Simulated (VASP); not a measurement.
Write the native input for VASP 6.6.1 that does the following.

```yaml
Task: single point
Functional: r2SCAN
Potentials_or_basis: VASP PAW PBE potentials, release 64 (Ca_sv, F)
Cutoff: 520 eV
k_mesh: 9 × 9 × 9
Occupations: methfessel-paxton, width 0.1 eV
Spin: no spin polarisation
Dipole_correction: no
Further_INCAR_settings: ALGO = Normal; EDIFF = 1e-06; NBANDS = 24
```

The system is CaF3.

```
Ca F
1.0
    -1.83386    1.83386    3.11147
     1.83386   -1.83386    3.11147
     1.83386    1.83386   -3.11147
Ca F
1 3
Direct
  0.00000 0.00000 0.00000
  0.75000 0.25000 0.50000
  0.25000 0.75000 0.50000
  0.50000 0.50000 0.00000
```

One way to write it, as run:

POSCAR

```
CaF3
1.0
   -1.8338572955      1.8338572955      3.1114662264
    1.8338572955     -1.8338572955      3.1114662264
    1.8338572955      1.8338572955     -3.1114662264
Ca F
1 3
Direct
    0.0000000000      0.0000000000      0.0000000000
    0.7500000000      0.2500000000      0.5000000000
    0.2500000000      0.7500000000      0.5000000000
    0.5000000000      0.5000000000      0.0000000000
```

INCAR.step1

```
  PREC = Accurate
  ENCUT = 520
  ISMEAR = 1
  SIGMA = 0.1
  LREAL = False
  LASPH = True
  NELM = 100
  NBANDS = 24
  GGA = PE
  ALGO = Normal
  EDIFF = 1E-4
  LWAVE = True
  LCHARG = False
```

INCAR.step2

```
  PREC = Accurate
  ENCUT = 520
  EDIFF = 1E-6
  ISMEAR = 1
  SIGMA = 0.1
  LREAL = False
  LASPH = True
  NELM = 100
  ALGO = Normal
  ISIF = 2
  LWAVE = False
  LCHARG = True
  METAGGA = R2SCAN
  LMIXTAU = True
  LELF = True
  LVHAR = True
  NBANDS = 24
  ISTART = 1
```

KPOINTS

```
Automatic mesh
0
Gamma
  9 9 9
```

Potentials or basis: VASP PAW PBE potentials, release 64 (Ca_sv, F).

The run is started by

```sh
$ cat potpaw_PBE.64/Ca_sv/POTCAR potpaw_PBE.64/F/POTCAR > POTCAR
$ cp INCAR.step1 INCAR
$ mpirun -np 1 vasp_std > vasp.out
$ cp INCAR.step2 INCAR
$ mpirun -np 1 vasp_std > vasp.out
```

It gave:

```
Pressure               : 7.2 GPa
Band gap on the k mesh : zero (an odd number of electrons rules out a gap without spin polarisation)
```

Caveat: the cell stands under pressure; the PAW data sets were made with another functional, which shifts forces and pressure a little; an odd number of electrons without spin polarisation forces a metal; a magnetic or distorted state may lie lower.

Run time: 2.4 min on 1 thread of Intel(R) Xeon(R) 6975P-C (Granite Rapids) (shared host), peak memory 0.21 GiB.
